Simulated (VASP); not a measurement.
Input of a VASP 6.6.1 run:

Contents of INCAR:

```
  PREC = Accurate
  ENCUT = 400
  EDIFF = 1E-6
  ISMEAR = 0
  SIGMA = 0.02
  LREAL = F
  LASPH = T
  NELM = 120
  ALGO = Normal
  ISIF = 2
  LWAVE = F
  LCHARG = F
  GGA = PE
  IVDW = 12
  NELECT = 56.0
  NBANDS = 48
  GGA_COMPAT = F
```

KPOINTS

```
Automatic mesh
0
Gamma
  2 2 2
```

Contents of POSCAR:

```
Si
1.0
    0.0000000000      5.4300000000      5.4300000000
    5.4300000000      0.0000000000      5.4300000000
    5.4300000000      5.4300000000      0.0000000000
Si
17
Direct
    0.0007188766      0.0002783610      0.0003667587
    0.1247989871      0.1251529466      0.1251785451
    0.0005348987     -0.0000133517      0.4989726519
    0.1226965930      0.1211190608      0.6280485267
    0.0005179558      0.4989468692      0.0000500000
    0.1226841621      0.6279626151      0.1212383057
   -0.0050093923      0.5013613260      0.5014716390
    0.1223767956      0.6276874770      0.6277482505
    0.4985573665      0.0003135359      0.0003999079
    0.6283084715      0.1216149171      0.1217491713
    0.5027578269     -0.0075677716      0.5021182320
    0.6281485267      0.1211929098      0.6280739411
    0.5027683241      0.5020228361     -0.0074895028
    0.6281316759      0.6279904236      0.1213092081
    0.5023676796      0.5014906998      0.5015960405
    0.6264050645      0.6237746777      0.6238634438
    0.3763775322      0.3738130755      0.3738832413
```

Potentials or basis: VASP PAW PBE potentials, release 64 (Si).

Run with:

```console
$ cat potpaw_PBE.64/Si/POTCAR > POTCAR
$ mpirun -np 1 vasp_std > vasp.out
```

Predict the largest force.

0.425 eV/Å.

Predict the dispersion energy per atom.

-0.332 eV.

Forces on the atoms (eV/Å):
```
Si   0.037  0.032  0.032
Si   0.014 -0.002 -0.003
Si  -0.029 -0.032  0.031
Si  -0.002 -0.003  0.324
Si  -0.029  0.031 -0.031
Si  -0.003  0.324 -0.003
Si   0.240 -0.240 -0.240
Si  -0.319  0.001  0.000
Si   0.037 -0.032 -0.032
Si   0.328  0.000  0.001
Si  -0.247  0.245 -0.245
Si  -0.002 -0.325  0.004
Si  -0.246 -0.245  0.244
Si  -0.003  0.004 -0.325
Si   0.241  0.241  0.240
Si  -0.008  0.001  0.001
Si  -0.008  0.001  0.001
```

Caveat: the k points lie up to 0.50 Å⁻¹ apart, too coarse for converged energies and pressures of a metal; the cell carries a net charge on a neutralising background, which shifts energy and pressure.

The PBE+D3(BJ) single point behind this (17 atoms in its input) needed 2 min of wall time on one MPI rank of Intel Xeon 8481C. The host was shared, so the time is rough.
